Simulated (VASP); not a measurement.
# Nd2AlO: single point with PBE

Crystal: Nd2AlO.

```
Nd Al O
1.0
     0.00000    5.17589    5.17589
     5.17589    0.00000    5.17589
     5.17589    5.17589    0.00000
Nd Al O
4 2 2
Direct
  0.62500 0.62500 0.62500
  0.62500 0.62500 0.12500
  0.62500 0.12500 0.62500
  0.12500 0.62500 0.62500
  0.25000 0.25000 0.25000
  0.00000 0.00000 0.00000
  0.75000 0.75000 0.75000
  0.50000 0.50000 0.50000
```

```json
{
 "Program": "VASP 6.6.1",
 "Task": "single point",
 "Functional": "PBE",
 "Potentials or basis": "VASP PAW PBE potentials, release 64 (Nd_3, Al, O), 4f in core",
 "Cutoff": "520 eV",
 "k mesh": "6 × 6 × 6",
 "Occupations": "gaussian, width 0.1 eV",
 "Spin": "no spin polarisation",
 "Dipole correction": "no",
 "k mesh for the DOS": "9 × 9 × 9",
 "Mended": "yes",
 "Occupations for the DOS": "tetrahedron",
 "Further INCAR settings": "ALGO = Normal; EDIFF = 1e-06; NBANDS = 41"
}
```

```
Valence electrons inside the program's atomic spheres : Nd 8.82; Al 0.69; O 5.11
```

Levels at points of the mesh, in eV from the Fermi level:
| k point | band 28 | band 29 | band 30 | band 31 | band 32 | band 33 | band 34 | band 35 |
| --- | --- | --- | --- | --- | --- | --- | --- | --- |
| (0.00, 0.00, 0.00) | -1.17 | -1.17 | -0.22 | -0.22 | 0.29 | 0.29 | 0.29 | 0.63 |

Run time: 5.2 min on 1 thread of Intel(R) Xeon(R) 6975P-C (Granite Rapids) (shared host), peak memory 0.57 GiB.

Caveat: spin-orbit coupling is left out, which moves the levels of the heavy elements; the 4f electrons are frozen in the core, so they carry no moment and show no levels; the run has no spin polarisation. Spin polarisation is off, so any magnetic state and its effect on volume and gap are missing.
